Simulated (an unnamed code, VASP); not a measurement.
**GaN in VASP and in the unnamed code**

```
Ga N
1.0
     2.69555    0.00000    0.00000
     0.00000    2.69555    0.00000
     0.00000    0.00000    2.69555
Ga N
1 1
Direct
  0.00000 0.00000 0.00000
  0.50000 0.50000 0.50000
```

Alike in both runs: task single point; functional PBE-based global hybrid with a share of 0.2 of exact exchange; k mesh 4 × 4 × 4; occupations fermi-dirac, width 0.02 eV; no spin polarisation.

|  | VASP | unnamed code |
| --- | --- | --- |
| version | VASP 6.6.1 | unnamed code |
| potentials or method | VASP PAW PBE potentials, release 64 (Ga_d, N) | plane waves |
| plane-wave cutoff (eV) | 520 | 420 |
| valence electrons in the cell | 18 | 18 |

```csv
,VASP,unnamed code,unnamed code less VASP
pressure (GPa),1.4,0.8,-0.60
```

VASP's potentials were made for PBE, not for PBE-based global hybrid. The unnamed code's warnings: filled band counts differ across k points, stress exchange threshold loose, stress scf threshold loose.

The k mesh is coarse, so the values compare programs but aren't converged.

Run times:

- unnamed code: 14 s of wall time on 4 threads (processor not recorded), started by `dft run input.yaml --threads 4 --pin off --max-ram 3686MiB --backend cpu --events-out ev --progress --plain --runs-dir out`.

Each time is that of a single run on a host shared with other jobs, which can slow it. A run may also have computed things that aren't shown. The unnamed code was a development build.
